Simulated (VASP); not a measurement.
# Ca2C (Fm-3m) in VASP: further runs

Aim: see how the results for Ca2C move with the level of theory and the settings. Levels: LDA, PBE, r2SCAN. Tasks: single point.

Program: VASP 6.6.1. These are calculated values, not measurements. Logs are shortened: lines on timing, memory, paths and dates and some standing lists are left out, and cuts for length are marked.

## (1) The cell of the first run

The structure is cubic, space group Fm-3m (No. 225). The conventional cell has a = 6.257 Å, b = 6.257 Å, c = 6.257 Å, α = 90.00°, β = 90.00°, γ = 90.00°. C (site symmetry m-3m) has 8 Ca at 2.71 Å within 3.6 Å. Within 3.6 Å of Ca (site symmetry -43m) lie 4 C at 2.71 Å and 6 Ca at 3.13 Å.

## (2) Single point, LDA

INCAR

```
SYSTEM = Ca2C
PREC     = Accurate       ! precision mode
ENCUT    = 520            ! plane-wave cutoff, eV
EDIFF    = 1E-7           ! SCF threshold, eV
ISMEAR   = 0              ! smearing method
SIGMA    = 0.01           ! smearing width, eV
LREAL    = .FALSE.        ! projectors in reciprocal space
LASPH    = .TRUE.         ! aspherical terms in the spheres
NELM     = 80             ! most SCF steps
ALGO     = Normal         ! electronic algorithm
ISIF     = 2              ! what is computed and relaxed
LWAVE    = .FALSE.        ! write WAVECAR
LCHARG   = .FALSE.        ! write CHGCAR
NBANDS   = 19             ! bands
```

KPOINTS

```
Automatic mesh
0
G
  8 8 8
  0 0 0
```

POSCAR

```
Ca2C
1.0
    0.0000000000      3.1285803954      3.1285803954
    3.1285803954      0.0000000000      3.1285803954
    3.1285803954      3.1285803954      0.0000000000
C Ca
1 2
Direct
    0.0000000000      0.0000000000      0.0000000000
    0.2500000000      0.2500000000      0.2500000000
    0.7500000000      0.7500000000      0.7500000000
```

Potentials or basis: VASP PAW LDA potentials, release 64 (C, Ca_sv).

Command:

```
$ cat potpaw_LDA.64/C/POTCAR potpaw_LDA.64/Ca_sv/POTCAR > POTCAR
$ mpirun -np 1 vasp_std > vasp.out
```

OUTCAR:

```text
SYSTEM = Ca2C
   PREC = Accurate
   ENCUT = 520
   EDIFF = 1E-7
   ISMEAR = 0
   LREAL = .FALSE.
   LASPH = .TRUE.
   NELM = 80
   ISIF = 2

 ion  position               nearest neighbor table
   1  0.000  0.000  0.000-
   2  0.250  0.250  0.250-   3 3.13   3 3.13   3 3.13   3 3.13   3 3.13   3 3.13
   3  0.750  0.750  0.750-   2 3.13   2 3.13   2 3.13   2 3.13   2 3.13   2 3.13

  LATTYP: Found a face centered cubic cell.
 ALAT       =     6.2571607908

  Lattice vectors:

 A1 = (   0.0000000000,   3.1285803954,   3.1285803954)
 A2 = (   3.1285803954,   0.0000000000,   3.1285803954)
 A3 = (   3.1285803954,   3.1285803954,   0.0000000000)

Analysis of symmetry for initial positions (statically):
=====================================================================
 Subroutine PRICEL returns:
 Original cell was already a primitive cell.

 Routine SETGRP: Setting up the symmetry group for a
 face centered cubic supercell.

 Subroutine GETGRP returns: Found 48 space group operations
 (whereof 48 operations were pure point group operations)
 out of a pool of 48 trial point group operations.

The static configuration has the point symmetry O_h .

Analysis of symmetry for dynamics (positions and initial velocities):
=====================================================================
 Subroutine PRICEL returns:
 Original cell was already a primitive cell.

 Routine SETGRP: Setting up the symmetry group for a
 face centered cubic supercell.

 Subroutine GETGRP returns: Found 48 space group operations
 (whereof 48 operations were pure point group operations)
 out of a pool of 48 trial point group operations.

The dynamic configuration has the point symmetry O_h .

 Subroutine INISYM returns: Found 48 space group operations
 (whereof 48 operations are pure point group operations),
 and found     1 'primitive' translations

----------------------------------------------------------------------------------------

                                     Primitive cell

  volume of cell :      61.2452

  direct lattice vectors                    reciprocal lattice vectors
     0.000000000  3.128580395  3.128580395    -0.159816894  0.159816894  0.159816894
     3.128580395  0.000000000  3.128580395     0.159816894 -0.159816894  0.159816894
     3.128580395  3.128580395  0.000000000     0.159816894  0.159816894 -0.159816894

  length of vectors
     4.424480826  4.424480826  4.424480826     0.276810980  0.276810980  0.276810980

  position of ions in fractional coordinates (direct lattice)
     0.000000000  0.000000000  0.000000000
     0.250000000  0.250000000  0.250000000
     0.750000000  0.750000000  0.750000000

  ion indices of the primitive-cell ions
   primitive index   ion index
                 1           1
                 2           2
                 3           3

----------------------------------------------------------------------------------------

 KPOINTS: Automatic mesh

Automatic generation of k-mesh.
 Grid dimensions read from file:
 generate k-points for:    8    8    8

 Generating k-lattice:

  Cartesian coordinates                     Fractional coordinates (reciprocal lattice)
    -0.019977112  0.019977112  0.019977112     0.125000000  0.000000000  0.000000000
     0.019977112 -0.019977112  0.019977112     0.000000000  0.125000000  0.000000000
     0.019977112  0.019977112 -0.019977112     0.000000000  0.000000000  0.125000000

  Length of vectors
     0.034601372  0.034601372  0.034601372

  Shift w.r.t. Gamma in fractional coordinates (k-lattice)
     0.000000000  0.000000000  0.000000000

 Subroutine IBZKPT returns following result:
 ===========================================

 Found     29 irreducible k-points:

 Following reciprocal coordinates:
            Coordinates               Weight
  0.000000  0.000000  0.000000      1.000000
  0.125000  0.000000  0.000000      8.000000
  0.250000  0.000000  0.000000      8.000000
  0.375000  0.000000  0.000000      8.000000
  0.500000  0.000000  0.000000      4.000000
  0.125000  0.125000  0.000000      6.000000
[... 16 lines left out ...]
  0.500000  0.250000  0.125000     48.000000
 -0.375000  0.250000  0.125000     24.000000
 [... further k-points ...]
   k-points           NKPTS =     29   k-points in BZ     NKDIM =     29   number of bands    NBANDS=     19
   number of dos      NEDOS =    301   number of ions     NIONS =      3
   total plane-waves  NPLWV =  46656
   dimension x,y,z NGX =    36 NGY =   36 NGZ =   36
   dimension x,y,z NGXF=    72 NGYF=   72 NGZF=   72
   ions per type =               1   2
   NGX,Y,Z   is equivalent  to a cutoff of  13.53, 13.53, 13.53 a.u.
   NGXF,Y,Z  is equivalent  to a cutoff of  27.05, 27.05, 27.05 a.u.
 SYSTEM =  Ca2C
   PREC   = accura    normal or accurate (medium, high low for compatibility)
   ISTART =      0    job   : 0-new  1-cont  2-samecut
   ICHARG =      2    charge: 1-file 2-atom 10-const
   ISPIN  =      1    spin polarized calculation?
   LNONCOLLINEAR =      F non collinear calculations
   LSORBIT =      F    spin-orbit coupling
   LASPH  =      T    aspherical Exc in radial PAW
   ENCUT  =  520.0 eV  38.22 Ry    6.18 a.u.   8.23  8.23  8.23*2*pi/ulx,y,z
   NELM   =     80;   NELMIN=  2; NELMDL= -5     # of ELM steps
   EDIFF  = 0.1E-06   stopping-criterion for ELM
   LREAL  =      F    real-space projection
   EDIFFG = 0.1E-05   stopping-criterion for IOM
   NSW    =      0    number of steps for IOM
   IBRION =     -1    ionic relax: 0-MD 1-quasi-New 2-CG
   NFREE  =      0    steps in history (QN), initial steepest desc. (CG)
   ISIF   =      2    stress and relaxation
   ISYM   =      2    0-nonsym 1-usesym 2-fastsym
   POTIM  = 0.5000    time-step for ionic-motion
   TEBEG  =    0.0;   TEEND  =   0.0 temperature during run
   PSTRESS=    0.0 pullay stress
   NELECT =      24.0000    total number of electrons
   NUPDOWN=      -1.0000    fix difference up-down
   EMIN   =  10.00;   EMAX   =-10.00  energy-range for DOS
   EFERMI =   0.00;   METHOD = LEGACY
   ISMEAR =     0;   SIGMA  =   0.01  broadening in eV -4-tet -1-fermi 0-gaus
   EFERMI_NEDOS =   21; number of points for ismear=-14 and -15
   IALGO  =     38    algorithm
   IMIX   =      4    mixing-type and parameters
     AMIX     =   0.40;   BMIX     =  1.00
     AMIX_MAG =   1.60;   BMIX_MAG =  1.00
  volume/ion in A,a.u.               =      20.42       137.77
  Fermi-wavevector in a.u.,A,eV,Ry     =   1.197994  2.263880 19.526936  1.435189
  Thomas-Fermi vector in A             =   2.333894
   LORBIT       =      0    0 simple, 1 ext, 2 COOP (PROOUT), +10 PAW based schemes
   GGA     = CA    functional components
   LHFCALC =     F    Hartree Fock is set to
   AEXX    =    0.0000 exact exchange contribution
   IVDW    =     0    specifies the selected vdW correction
   LEPSILON=     F    determine dielectric tensor
   LRPA    =     F    only Hartree local field effects (RPA)
 non-spin polarized calculation
 Gauss-broadening in eV      SIGMA  =   0.01
  energy-cutoff  :      520.00
  volume of cell :       61.25
 maximum number of plane-waves:      1676
 NGX is ok and might be reduce to    36

 number of electron      24.0000003 magnetization

 Free energy of the ion-electron system (eV)
  ---------------------------------------------------
  ext. energy  EPLUGINS =         0.00000000
  ---------------------------------------------------
  free energy    TOTEN  =       -13.77270188 eV

  energy without entropy =      -13.77270188  energy(sigma->0) =      -13.77270188

 E-fermi :   3.1856     XC(G=0):  -9.8192

 val. band max:        3.0452156688   @ k =   0.5000   0.5000   0.0000
 cond. band min:       3.2382569595   @ k =   0.5000   0.5000   0.0000
 fundamental gap:      0.1930412906
 Fermi energy:         3.1856065135

 k-point     1 :       0.0000    0.0000    0.0000
  band No.  band energies     occupation
      1     -36.7722      2.00000
      2     -36.5448      2.00000
      3     -18.2389      2.00000
      4     -18.2389      2.00000
      5     -18.2389      2.00000
      6     -17.7827      2.00000
[... 11 lines left out ...]
     18       8.7683      0.00000
     19       9.5632      0.00000

 k-point     2 :       0.1250    0.0000    0.0000
  band No.  band energies     occupation
      1     -36.7632      2.00000
      2     -36.5532      2.00000
      3     -18.2294      2.00000
      4     -18.2238      2.00000
      5     -18.2238      2.00000
      6     -17.8109      2.00000
[... 11 lines left out ...]
     18       8.5673      0.00000
     19       9.6769      0.00000

 k-point     3 :       0.2500    0.0000    0.0000
  band No.  band energies     occupation
      1     -36.7377      2.00000
      2     -36.5770      2.00000
      3     -18.1999      2.00000
      4     -18.1799      2.00000
      5     -18.1799      2.00000
      6     -17.8851      2.00000
[... 11 lines left out ...]
     18       8.1170      0.00000
     19       8.9092      0.00000

 k-point     4 :       0.3750    0.0000    0.0000
  band No.  band energies     occupation
      1     -36.7001      2.00000
      2     -36.6131      2.00000
      3     -18.1486      2.00000
      4     -18.1114      2.00000
      5     -18.1114      2.00000
      6     -17.9803      2.00000
[... 407 lines left out ...]
     18       7.7134      0.00000
     19       8.8024      0.00000

 k-point    23 :       0.5000    0.2500    0.1250
  band No.  band energies     occupation
      1     -36.6908      2.00000
      2     -36.6208      2.00000
      3     -18.3251      2.00000
      4     -18.2271      2.00000
      5     -18.1323      2.00000
      6     -17.9403      2.00000
[... 11 lines left out ...]
     18       8.0642      0.00000
     19       8.4716      0.00000

 k-point    24 :      -0.3750    0.2500    0.1250
  band No.  band energies     occupation
      1     -36.6555      2.00000
      2     -36.6555      2.00000
      3     -18.3075      2.00000
      4     -18.2888      2.00000
      5     -18.0399      2.00000
      6     -18.0393      2.00000
[... 11 lines left out ...]
     18       7.8780      0.00000
     19       8.3209      0.00000

 [... further k-points ...]

------------------------ aborting loop because EDIFF is reached ----------------------------------------

  FORCE on cell =-STRESS in cart. coord.  units (eV):
  Direction    XX          YY          ZZ          XY          YZ          ZX
  --------------------------------------------------------------------------------------
  -------------------------------------------------------------------------------------
  Total       -1.3467415     -1.3467415     -1.3467415      0.0000000     -0.0000000      0.0000000
  in kB      -35.2308306    -35.2308306    -35.2308306      0.0000000     -0.0000000      0.0000000
  external PRESSURE =     -35.2308306 kB  Pullay stress =       0.0000000 kB

 VOLUME and BASIS-vectors are now :
 -----------------------------------------------------------------------------
  energy-cutoff  :      520.00
  volume of cell :       61.25
      direct lattice vectors                 reciprocal lattice vectors
     0.000000000  3.128580395  3.128580395    -0.159816894  0.159816894  0.159816894
     3.128580395  0.000000000  3.128580395     0.159816894 -0.159816894  0.159816894
     3.128580395  3.128580395  0.000000000     0.159816894  0.159816894 -0.159816894

 POSITION                                       TOTAL-FORCE (eV/Angst)
 -----------------------------------------------------------------------------------
      0.00000      0.00000      0.00000         0.000000     -0.000000      0.000000
      1.56429      1.56429      1.56429         0.000000      0.000000      0.000000
      4.69287      4.69287      4.69287        -0.000000     -0.000000     -0.000000
 -----------------------------------------------------------------------------------
    total drift:                                0.000000      0.000000      0.000000

  FREE ENERGIE OF THE ION-ELECTRON SYSTEM (eV)
  ---------------------------------------------------
  free  energy   TOTEN  =       -13.7727018824 eV

  energy  without entropy=      -13.7727018824  energy(sigma->0) =      -13.77270188
```

Run time: 43 s. Hardware: 1 thread of Intel Xeon Platinum 8488C (Sapphire Rapids), shared host; peak memory 0.18 GiB.

What came out:

- Free energy: -13.7727 eV
- Pressure: -3.5 GPa
- Band gap on the k mesh: 0.19 eV

Levels at points of the mesh, in eV from the valence-band top:
```
           k point  band 8  band 9  band 10  band 11  band 12  band 13  band 14  band 15  band 16  band 17
(0.00, 0.00, 0.00)  -20.83   -8.24    -1.10    -1.10    -1.10     0.83     1.71     1.71     5.72     5.72
(0.50, 0.00, 0.00)  -21.07   -7.58    -1.95    -0.43    -0.43     2.68     2.88     2.88     4.03     4.33
(0.50, 0.50, 0.00)  -20.71   -7.44    -2.07     0.00     0.00     0.19     2.31     2.53     4.65     4.65
```

Caveat: the cell stands under tension; the structure was generated, so it needn't be the stable form of Ca2C; semilocal functionals underestimate gaps, and a narrow one can read as zero.

(Continued in part 2 of 2.)
